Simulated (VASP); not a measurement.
# SrO (I4/mmm) in VASP: further runs, part 2 of 2

VASP 6.6.1. The steps go on from the part before.

## 5. Single point, PBE

File INCAR:

```
SYSTEM = SrO
PREC = Accurate ; ENCUT = 600
EDIFF = 1E-6 ; ISMEAR = 0
SIGMA = 0.02 ; LREAL = .FALSE.
LASPH = .TRUE. ; NELM = 120
ALGO = Normal ; ISIF = 2
LWAVE = .FALSE. ; LCHARG = .FALSE.
GGA = PE ; NBANDS = 24
GGA_COMPAT = .FALSE.
```

File KPOINTS:

```
Automatic mesh
0
G
  6 6 6
  0 0 0
```

File POSCAR:

```
SrO
1.0
    3.6978439527      0.0000000000      0.0000000000
    0.0000000000      3.6978439527      0.0000000000
    0.0000000000      0.0000000000      5.1752981236
Sr O
2 2
Direct
    0.0000000000      0.0000000000      0.0000000000
    0.5000000000      0.5000000000      0.5000000000
    0.5000000000      0.5000000000      0.0000000000
    0.0000000000      1.0000000000      0.5000000000
```

Potentials or basis: VASP PAW PBE potentials, release 64 (Sr_sv, O).

Started as:

```
cat potpaw_PBE.64/Sr_sv/POTCAR potpaw_PBE.64/O/POTCAR > POTCAR
mpirun -np 1 vasp_std > vasp.out
```

OUTCAR:

```text
SYSTEM = SrO
   PREC = Accurate
   ENCUT = 600
   EDIFF = 1E-6
   ISMEAR = 0
   LREAL = .FALSE.
   LASPH = .TRUE.
   NELM = 120
   ISIF = 2
   GGA = PE

 ion  position               nearest neighbor table
   1  0.000  0.000  0.000-   4 2.59   4 2.59   3 2.61   3 2.61   3 2.61   3 2.61   2 3.68   2 3.68
                             2 3.68   2 3.68   2 3.68   2 3.68   2 3.68   2 3.68
   2  0.500  0.500  0.500-   3 2.59   3 2.59   4 2.61   4 2.61   4 2.61   4 2.61   1 3.68   1 3.68
                             1 3.68   1 3.68   1 3.68   1 3.68   1 3.68   1 3.68
   3  0.500  0.500  0.000-   2 2.59   2 2.59   1 2.61   1 2.61   1 2.61   1 2.61
   4  0.000  0.000  0.500-   1 2.59   1 2.59   2 2.61   2 2.61   2 2.61   2 2.61

  LATTYP: Found a simple tetragonal cell.
 ALAT       =     3.6978439527
 C/A-ratio  =     1.3995447590

  Lattice vectors:

 A1 = (   3.6978439527,   0.0000000000,   0.0000000000)
 A2 = (   0.0000000000,   3.6978439527,   0.0000000000)
 A3 = (   0.0000000000,   0.0000000000,   5.1752981236)

Analysis of symmetry for initial positions (statically):
=====================================================================
 Subroutine PRICEL returns following result:

  LATTYP: Found a body centered tetragonal cell.
 ALAT       =     3.6978439527
[... 194 lines left out ...]
 cond. band min:       4.7372061356   @ k =   0.0000   0.0000   0.0000
 fundamental gap:      3.2381689795
 Fermi energy:         1.7091367730

 k-point     1 :       0.0000    0.0000    0.0000
  band No.  band energies     occupation
      1     -31.0558      2.00000
      2     -30.9036      2.00000
      3     -13.5696      2.00000
      4     -13.5627      2.00000
      5     -13.5212      2.00000
      6     -13.0666      2.00000
[... 637 lines left out ...]
     23      10.4250      0.00000
     24      10.4250      0.00000

 [... further k-points ...]

------------------------ aborting loop because EDIFF is reached ----------------------------------------

  FORCE on cell =-STRESS in cart. coord.  units (eV):
  Direction    XX          YY          ZZ          XY          YZ          ZX
  --------------------------------------------------------------------------------------
  -------------------------------------------------------------------------------------
  Total       -0.3474759     -0.3474759      0.1826141      0.0000000      0.0000000      0.0000000
  in kB       -7.8668847     -7.8668847      4.1343977      0.0000000      0.0000000      0.0000000
  external PRESSURE =      -3.8664573 kB  Pullay stress =       0.0000000 kB

 VOLUME and BASIS-vectors are now :
 -----------------------------------------------------------------------------
  energy-cutoff  :      600.00
  volume of cell :       70.77
      direct lattice vectors                 reciprocal lattice vectors
     3.697843953  0.000000000  0.000000000     0.270427853  0.000000000  0.000000000
     0.000000000  3.697843953  0.000000000     0.000000000  0.270427853  0.000000000
     0.000000000  0.000000000  5.175298124     0.000000000  0.000000000  0.193225584

 POSITION                                       TOTAL-FORCE (eV/Angst)
 -----------------------------------------------------------------------------------
      0.00000      0.00000      0.00000        -0.000000     -0.000000     -0.000000
      1.84892      1.84892      2.58765         0.000000      0.000000      0.000000
      1.84892      1.84892      0.00000         0.000000      0.000000     -0.000000
      0.00000      0.00000      2.58765        -0.000000     -0.000000     -0.000000
 -----------------------------------------------------------------------------------
    total drift:                                0.000000      0.000000     -0.000000

  FREE ENERGIE OF THE ION-ELECTRON SYSTEM (eV)
  ---------------------------------------------------
  free  energy   TOTEN  =       -24.1115536548 eV

  energy  without entropy=      -24.1115536548  energy(sigma->0) =      -24.11155365
```

stdout:

```text
POSCAR found type information on POSCAR SrO
 POSCAR found :  2 types and       4 ions
 scaLAPACK will be used
 LDA part: xc-table for (Slater+PW92), standard interpolation
 POSCAR, INCAR and KPOINTS ok, starting setup
 FFT: planning ... GRIDC
 FFT: planning ... GRID_SOFT
 FFT: planning ... GRID
 WAVECAR not read
 entering main loop
```

It took 81 s on 1 thread of Intel Xeon 8481C, shared host; peak memory 0.23 GiB.

Results:

- Free energy: -24.1116 eV
- Pressure: -0.4 GPa
- Band gap on the k mesh: 3.24 eV

Stress tensor (GPa, compression positive):
```
-0.79  0.00  0.00
 0.00 -0.79  0.00
 0.00  0.00  0.41
```

Levels at points of the mesh, in eV from the valence-band top:
```csv
k point,band 13,band 14,band 15,band 16,band 17,band 18,band 19,band 20
"(0.00, 0.00, 0.00)",-0.15,-0.03,-0.03,0.00,3.24,3.68,6.07,6.07
"(0.50, 0.00, 0.00)",-0.98,-0.98,-0.43,-0.43,6.02,6.02,6.66,6.66
"(0.50, 0.50, 0.00)",-0.15,-0.15,-0.11,-0.11,3.28,3.28,7.48,7.48
"(0.00, 0.00, 0.50)",-0.19,-0.19,-0.19,-0.19,4.34,4.34,5.61,5.61
"(0.50, 0.00, 0.50)",-1.08,-1.08,-1.08,-1.08,6.36,6.36,8.11,8.11
"(0.50, 0.50, 0.50)",-0.52,-0.52,-0.52,-0.52,5.94,5.94,5.94,5.94
```

A k mesh can miss the band edges.

## 6. The runs side by side

```csv
cell,k mesh,smearing,gap on the mesh (eV),pressure (GPa)
"a = 3.698, b = 3.698, c = 5.168 Å, 4 atoms",6 × 6 × 4,gaussian 0.1 eV,3.23,-0.3
"a = 3.698, b = 3.698, c = 5.175 Å, 4 atoms",6 × 6 × 6,gaussian 0.02 eV,3.24,-0.4
"a = 3.698, b = 3.698, c = 5.168 Å, 4 atoms",6 × 6 × 6,gaussian 0.02 eV,3.23,-0.3
```

Alike in all rows: task single point; level PBE; potentials or basis VASP PAW PBE potentials, release 64 (Sr_sv, O); no spin polarisation; cutoff (eV) 600.

Absolute energies hang on the potentials; compare differences alone.
